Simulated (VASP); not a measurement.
# CrSeS in VASP: further runs

CrSeS is run at these levels: PBE0, PBE; tasks: single point.

All numbers are computed with VASP 6.6.1; they aren't measurements. Logs are shortened: lines on timing, memory, paths and dates and some standing lists are left out, and cuts for length are marked.

## Step 1: The cell of the first run

The cell holds a slab with vacuum, 3 atoms: a = 3.125 Å, b = 3.125 Å, c = 30.258 Å, α = 90.00°, β = 90.00°, γ = 120.00°.

## Step 2: Single point, PBE0

POSCAR reads:

```
CrSeS
1.0
    3.1245472748      0.0000000000      0.0000000000
   -1.5622736374      2.7059373153      0.0000000000
    0.0000000000      0.0000000000     30.2576682784
Cr S Se
1 1 1
Direct
    0.3333333333      0.6666666667      0.2994059186
    0.6666666667      0.3333333333      0.3461663648
    0.6666666667      0.3333333333      0.2467634959
```

INCAR.step1 reads:

```
PREC = Accurate
ENCUT = 400
EDIFF = 1E-5
ISMEAR = 0
SIGMA = 0.01
LREAL = False
LASPH = True
NELM = 120
ALGO = Normal
ISIF = 2
LWAVE = True
LCHARG = False
LDIPOL = True
IDIPOL = 3
DIPOL = 0.5 0.5 0.297
GGA = PE
NBANDS = 19
GGA_COMPAT = False
NELMDL = -8
```

INCAR.step2 reads:

```
PREC = Accurate
ENCUT = 400
EDIFF = 1E-6
ISMEAR = 0
SIGMA = 0.01
LREAL = False
LASPH = True
NELM = 120
ALGO = Normal
ISIF = 2
LWAVE = False
LCHARG = False
LDIPOL = True
IDIPOL = 3
DIPOL = 0.5 0.5 0.297
GGA = PE
LHFCALC = True
AEXX = 0.25
PRECFOCK = Normal
ISTART = 1
NBANDS = 19
GGA_COMPAT = False
```

KPOINTS reads:

```
regular mesh
0
Gamma
  6 6 1
```

Potentials or basis: VASP PAW PBE potentials, release 64 (Cr_pv, S, Se).

Started as:

```bash
cat potpaw_PBE.64/Cr_pv/POTCAR potpaw_PBE.64/S/POTCAR potpaw_PBE.64/Se/POTCAR > POTCAR
cp INCAR.step1 INCAR
mpirun -np 1 vasp_std > vasp.out
cp INCAR.step2 INCAR
mpirun -np 1 vasp_std > vasp.out
```

OUTCAR:

```text
PREC = Accurate
   ENCUT = 400
   EDIFF = 1E-6
   ISMEAR = 0
   LREAL = False
   LASPH = True
   NELM = 120
   ISIF = 2
   GGA = PE
   LHFCALC = True
   AEXX = 0.25
   PRECFOCK = Normal
   ISTART = 1

 ion  position               nearest neighbor table
   1  0.333  0.667  0.299-   2 2.29   2 2.29   2 2.29   3 2.41   3 2.41   3 2.41
   2  0.667  0.333  0.346-   1 2.29   1 2.29   1 2.29
   3  0.667  0.333  0.247-   1 2.41   1 2.41   1 2.41

  LATTYP: Found a hexagonal cell.
 ALAT       =     3.1245472748
 C/A-ratio  =     9.6838567694

  Lattice vectors:

 A1 = (   3.1245472748,   0.0000000000,   0.0000000000)
 A2 = (  -1.5622736374,   2.7059373153,   0.0000000000)
 A3 = (   0.0000000000,   0.0000000000,  30.2576682784)

Analysis of symmetry for initial positions (statically):
=====================================================================
 Subroutine PRICEL returns:
 Original cell was already a primitive cell.

 Routine SETGRP: Setting up the symmetry group for a
 hexagonal supercell.

 Subroutine GETGRP returns: Found  6 space group operations
 (whereof  6 operations were pure point group operations)
 out of a pool of 24 trial point group operations.

The static configuration has the point symmetry C_3v.

Analysis of symmetry for dynamics (positions and initial velocities):
=====================================================================
 Subroutine PRICEL returns:
 Original cell was already a primitive cell.

 Routine SETGRP: Setting up the symmetry group for a
 hexagonal supercell.

 Subroutine GETGRP returns: Found  6 space group operations
 (whereof  6 operations were pure point group operations)
 out of a pool of 24 trial point group operations.

The dynamic configuration has the point symmetry C_3v.

 Subroutine INISYM returns: Found  6 space group operations
 (whereof  6 operations are pure point group operations),
 and found     1 'primitive' translations

----------------------------------------------------------------------------------------

                                     Primitive cell

  volume of cell :     255.8234

  direct lattice vectors                    reciprocal lattice vectors
     3.124547275  0.000000000  0.000000000     0.320046366  0.184778855  0.000000000
    -1.562273637  2.705937315  0.000000000     0.000000000  0.369557711  0.000000000
     0.000000000  0.000000000 30.257668278     0.000000000  0.000000000  0.033049473

  length of vectors
[... 78 lines left out ...]
   NUPDOWN=      -1.0000    fix difference up-down
   EMIN   =  10.00;   EMAX   =-10.00  energy-range for DOS
   EFERMI =   0.00;   METHOD = LEGACY
   ISMEAR =     0;   SIGMA  =   0.01  broadening in eV -4-tet -1-fermi 0-gaus
   EFERMI_NEDOS =   21; number of points for ismear=-14 and -15
   IALGO  =     38    algorithm
   IMIX   =      1    mixing-type and parameters
     AMIX     =   0.40;   BMIX     =  1.00
     AMIX_MAG =   1.60;   BMIX_MAG =  1.00
  volume/ion in A,a.u.               =      85.27       575.46
  Fermi-wavevector in a.u.,A,eV,Ry     =   0.743872  1.405715  7.528733  0.553346
  Thomas-Fermi vector in A             =   1.839091
   LORBIT       =      0    0 simple, 1 ext, 2 COOP (PROOUT), +10 PAW based schemes
   GGA     = PE    functional components
   LHFCALC =     T    Hartree Fock is set to
   PRECFOCK=normal    Normal, Fast or Accurate (Low or Medium for compatibility)
   ENCUT4O =  -1.0   cutoff for four orbital integrals eV
   NKREDX  =     1    reduce k-point grid by
   NKREDY  =     1    reduce k-point grid by
   NKREDZ  =     1    reduce k-point grid by
   AEXX    =    0.2500 exact exchange contribution
   HFSCREEN=    0.0000 screening length (either q_TF or 0.3 A-1)
   HFSCREENC=   0.0000 screening length for correlation (either q_TF or 0.3 A-1)
   ENCUTFOCK=  -1.0 apply spherical cutoff to Coloumb kernel
   IVDW    =     0    specifies the selected vdW correction
   LEPSILON=     F    determine dielectric tensor
   LRPA    =     F    only Hartree local field effects (RPA)
 non-spin polarized calculation
 Gauss-broadening in eV      SIGMA  =   0.01
  energy-cutoff  :      400.00
  volume of cell :      255.82
 maximum number of plane-waves:      4666
  NGX = 16; NGY = 16; NGZ =160

 number of electron      24.0000010 magnetization

 dipolmoment           0.000000      0.000000      0.037275 electrons x Angstroem

 Free energy of the ion-electron system (eV)
  ---------------------------------------------------
  ext. energy  EPLUGINS =         0.00000000
  ---------------------------------------------------
  free energy    TOTEN  =       -25.24836782 eV

  energy without entropy =      -25.24836782  energy(sigma->0) =      -25.24836782

 E-fermi :  -3.9569     XC(G=0):  -1.9773

 val. band max:       -4.0233834594   @ k =   0.3333   0.3333   0.0000
 cond. band min:      -2.1198596740   @ k =   0.3333   0.3333   0.0000
 fundamental gap:      1.9035237854
 Fermi energy:        -3.9568876898

 k-point     1 :       0.0000    0.0000    0.0000
  band No.  band energies     occupation
      1     -50.5930      2.00000
      2     -50.5628      2.00000
      3     -50.5628      2.00000
      4     -20.5093      2.00000
      5     -18.9349      2.00000
      6     -10.4106      2.00000
[... 131 lines left out ...]
      6      -9.5947      2.00000
[... 11 lines left out ...]
     18       4.5433      0.00000
     19       6.7583      0.00000

------------------------ aborting loop because EDIFF is reached ----------------------------------------

 vacuum level on the upper side and lower side of the slab       (xc-potential included)         0.385        -0.397

  FORCE on cell =-STRESS in cart. coord.  units (eV):
  Direction    XX          YY          ZZ          XY          YZ          ZX
  --------------------------------------------------------------------------------------
  -------------------------------------------------------------------------------------
  Total       -1.8844003     -1.8844003     -1.3444186      0.0000000      0.0000000     -0.0000000
  in kB      -11.8016700    -11.8016700     -8.4198588      0.0000000      0.0000000     -0.0000000
  external PRESSURE =     -10.6743996 kB  Pullay stress =       0.0000000 kB

 VOLUME and BASIS-vectors are now :
 -----------------------------------------------------------------------------
  energy-cutoff  :      400.00
  volume of cell :      255.82
      direct lattice vectors                 reciprocal lattice vectors
     3.124547275  0.000000000  0.000000000     0.320046366  0.184778855  0.000000000
    -1.562273637  2.705937315  0.000000000     0.000000000  0.369557711  0.000000000
     0.000000000  0.000000000 30.257668278     0.000000000  0.000000000  0.033049473

 POSITION                                       TOTAL-FORCE (eV/Angst)
 -----------------------------------------------------------------------------------
     -0.00000      1.80396      9.05932        -0.000000      0.000000     -0.057290
      1.56227      0.90198     10.47419         0.000000     -0.000000     -0.356465
      1.56227      0.90198      7.46649        -0.000000     -0.000000      0.413756
 -----------------------------------------------------------------------------------
    total drift:                               -0.000005      0.000002      0.002125

  FREE ENERGIE OF THE ION-ELECTRON SYSTEM (eV)
  ---------------------------------------------------
  free  energy   TOTEN  =       -25.2483678201 eV

  energy  without entropy=      -25.2483678201  energy(sigma->0) =      -25.24836782

 vacuum level on the upper side and lower side of the slab         2.743         1.945
```

OUTCAR.step1:

```text
PREC = Accurate
   ENCUT = 400
   EDIFF = 1E-5
   ISMEAR = 0
   LREAL = False
   LASPH = True
   NELM = 120
   ISIF = 2
   GGA = PE
   NELMDL = -8

[... 363 lines left out ...]
      1.56227      0.90198      7.46649         0.000000     -0.000000     -0.339267
 -----------------------------------------------------------------------------------
    total drift:                                0.000001     -0.000001      0.001851

  FREE ENERGIE OF THE ION-ELECTRON SYSTEM (eV)
  ---------------------------------------------------
  free  energy   TOTEN  =       -18.8383903037 eV

  energy  without entropy=      -18.8383903037  energy(sigma->0) =      -18.83839030

 vacuum level on the upper side and lower side of the slab         2.741         1.943
```

OSZICAR.step1:

```text
N       E                     dE             d eps       ncg     rms          rms(c)
DAV:   1     0.138824714153E+03    0.13882E+03   -0.10155E+04   346   0.773E+02
DAV:   2    -0.760229164461E+01   -0.14643E+03   -0.14264E+03   341   0.216E+02
DAV:   3    -0.214311665223E+02   -0.13829E+02   -0.13737E+02   339   0.631E+01
[... 17 lines left out ...]
DAV:  21    -0.188382997690E+02   -0.60775E-04   -0.19459E-05   237   0.277E-02    0.562E-03
DAV:  22    -0.188383352449E+02   -0.35476E-04   -0.21107E-06   175   0.107E-02    0.534E-03
DAV:  23    -0.188383691076E+02   -0.33863E-04   -0.10654E-06   204   0.357E-03    0.172E-03
DAV:  24    -0.188383826919E+02   -0.13584E-04   -0.46620E-07   172   0.348E-03    0.141E-03
DAV:  25    -0.188383903037E+02   -0.76118E-05   -0.29063E-07   172   0.326E-03
   1 F= -.18838390E+02 E0= -.18838390E+02  d E =-.178982E-21
```

Wall time 11 min (1 thread of Intel Xeon 6975P-C (Granite Rapids), shared host); peak memory 0.32 GiB.

Results:

| Property | Result |
| --- | --- |
| Free energy | -25.2484 eV |
| Largest force | 0.414 eV/Å |
| Band gap on the k mesh | 1.90 eV |

Forces in eV/Å, atoms in the order of the input:
```
Cr   0.000  0.000 -0.057
S    0.000  0.000 -0.356
Se   0.000  0.000  0.414
```

Caveat: the PAW data sets were made with another functional, which shifts forces and pressure a little. Spin polarisation is off, so any magnetic state and its effect on volume and gap are missing.

## Step 3: Single point, PBE, non-collinear spin, zero start, spin-orbit coupling

INCAR reads:

```
PREC     = Accurate       # precision mode
ENCUT    = 400            # plane-wave cutoff, eV
EDIFF    = 1E-6           # SCF threshold, eV
ISMEAR   = -1             # smearing method
SIGMA    = 0.02           # smearing width, eV
LREAL    = False          # projectors in reciprocal space
LASPH    = True           # aspherical terms in the spheres
NELM     = 200            # most SCF steps
ALGO     = Normal         # electronic algorithm
ISIF     = 2              # what is computed and relaxed
LWAVE    = False          # write WAVECAR
LCHARG   = False          # write CHGCAR
LNONCOLLINEAR= True           # non-collinear magnetism
MAGMOM   = 0 0 0 0 0 0 0 0 0 # initial moments
LORBIT   = 11             # projections on sites
LSORBIT  = True           # spin-orbit coupling
GGA_COMPAT= False        
LORBMOM  = True         
LMAXMIX  = 4              # l up to which the mixer works
LDIPOL   = True         
IDIPOL   = 3            
DIPOL    = 0.5 0.5 0.297
GGA      = PE             # functional
NBANDS   = 37             # bands
NELMDL   = -8
```

KPOINTS reads:

```
Automatic mesh
0
Gamma
  12 12 1
```

POSCAR is that of step 2.

Potentials or basis: VASP PAW PBE potentials, release 64 (Cr_pv, S, Se).

Started as:

```bash
cat potpaw_PBE.64/Cr_pv/POTCAR potpaw_PBE.64/S/POTCAR potpaw_PBE.64/Se/POTCAR > POTCAR
mpirun -np 1 vasp_ncl > vasp.out
```

Wall time 8.6 min (1 thread of Intel Xeon 6975P-C (Granite Rapids), shared host); peak memory 0.79 GiB.

The run converged. Its results:

```yaml
Free_energy: -18.8726 eV
Largest_force: 0.338 eV/Å
Net_moment: 0.00 μB per cell
Valence_electrons_inside_the_program's_atomic_spheres: Cr 10.96; S 3.68; Se 3.87
```

Forces in eV/Å, atoms in the order of the input:
```
Cr   0.000  0.000  0.110
S    0.000  0.000  0.228
Se   0.000  0.000 -0.338
```

Moments on the atoms (μB; x, y, z):
```
Cr  0.00 0.00 0.00
S   0.00 0.00 0.00
Se  0.00 0.00 0.00
```
